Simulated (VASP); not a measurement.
Write the native input for VASP 6.6.1 that does the following.

- Task: single point
- Functional: PBE
- Potentials or basis: VASP PAW PBE potentials, release 64 (Cu)
- Cutoff: 520 eV
- k mesh: 24 × 24 × 14
- Occupations: gaussian, width 0.1 eV
- Spin: no spin polarisation
- Dipole correction: no
- k mesh for the DOS: 36 × 36 × 21
- Occupations for the DOS: tetrahedron
- Further INCAR settings: ALGO = Fast; EDIFF = 1e-06

Cu:

```
Cu
1.0
     2.56497    0.00000    0.00000
    -1.28249    2.22133    0.00000
     0.00000    0.00000    4.20127
Cu
2
Direct
  0.66667 0.33333 0.75000
  0.33333 0.66667 0.25000
```

This isn't the form of Cu at room conditions, which is fcc.

One way to write it, as run:

POSCAR

```
Cu
1.0
    2.5649749731      0.0000000000      0.0000000000
   -1.2824874866      2.2213334867      0.0000000000
    0.0000000000      0.0000000000      4.2012690622
Cu
2
Direct
    0.6666666667      0.3333333333      0.7500000000
    0.3333333333      0.6666666667      0.2500000000
```

INCAR.step1

```
PREC = Accurate ; ENCUT = 520
EDIFF = 1E-6 ; ISMEAR = 0
SIGMA = 0.1 ; LREAL = False
LASPH = True ; NELM = 80
ALGO = Fast ; ISIF = 2
LWAVE = False ; LCHARG = True
LMAXMIX = 4 ; GGA = PE
NBANDS = 18
```

KPOINTS.step1

```
regular mesh
0
Gamma
  24 24 14
```

INCAR.step2

```
PREC = Accurate ; ENCUT = 520
EDIFF = 1E-6 ; ISMEAR = -5
SIGMA = 0.1 ; LREAL = False
LASPH = True ; NELM = 80
ALGO = Fast ; ISIF = 2
LWAVE = False ; LCHARG = False
LMAXMIX = 4 ; GGA = PE
LORBIT = 11 ; NEDOS = 1001
ICHARG = 11
```

KPOINTS.step2

```
regular mesh
0
Gamma
  36 36 21
```

Potentials or basis: VASP PAW PBE potentials, release 64 (Cu).

Run with:

```sh
$ cat potpaw_PBE.64/Cu/POTCAR > POTCAR
$ cp INCAR.step1 INCAR
$ cp KPOINTS.step1 KPOINTS
$ mpirun -np 1 vasp_std > vasp.out
$ cp INCAR.step2 INCAR
$ cp KPOINTS.step2 KPOINTS
$ mpirun -np 1 vasp_std > vasp.out
```

Results of the run:

* Valence electrons inside the program's atomic spheres: Cu 9.99

It took 11 min on 1 thread of Oxide Virtual Turin-like Processor (shared host), peak memory 0.54 GiB.
